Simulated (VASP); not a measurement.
Wanted: the native input for a VASP 6.6.1 run.

| Property | Result |
| --- | --- |
| Task | single point |
| Functional | PBE |
| Potentials or basis | VASP PAW PBE potentials, release 64 (In_d, P) |
| Cutoff | 500 eV |
| k mesh | 8 × 8 × 6 |
| Occupations | gaussian, width 0.02 eV |
| Spin | no spin polarisation |
| Dipole correction | no |
| Further INCAR settings | ALGO = Normal; EDIFF = 1e-06; NBANDS = 26 |

The structure of InP lies in POSCAR:

```
InP
1.0
    4.2143259697      0.0000000000      0.0000000000
    0.0000000000      4.2143259697      0.0000000000
    0.0000000000      0.0000000000      5.9599570160
In P
2 2
Direct
    0.0000000000      0.0000000000      0.0000000000
    0.5000000000      0.5000000000      0.5000000000
    1.0000000000      0.5000000000      0.2500000000
    0.5000000000      1.0000000000      0.7500000000
```

One way to write it, as run:

INCAR

```
  PREC = Accurate
  ENCUT = 500
  EDIFF = 1E-6
  ISMEAR = 0
  SIGMA = 0.02
  LREAL = F
  LASPH = T
  NELM = 120
  ALGO = Normal
  ISIF = 2
  LWAVE = F
  LCHARG = F
  GGA = PE
  NBANDS = 26
  GGA_COMPAT = F
```

KPOINTS

```
Automatic mesh
0
Gamma
  8 8 6
```

Potentials or basis: VASP PAW PBE potentials, release 64 (In_d, P).

Run with:

```console
$ cat potpaw_PBE.64/In_d/POTCAR potpaw_PBE.64/P/POTCAR > POTCAR
$ mpirun -np 1 vasp_std > vasp.out
```

It gave:

```
Pressure               : -0.1 GPa
Band gap on the k mesh : 0.44 eV
```

Caveat: semilocal functionals underestimate gaps, and a narrow one can read as zero; spin-orbit coupling is left out, which moves the levels of the heavy elements.

Wall time 74 s on 1 thread of Intel(R) Xeon(R) Processor (Emerald Rapids), on a shared host, peak memory 0.29 GiB.
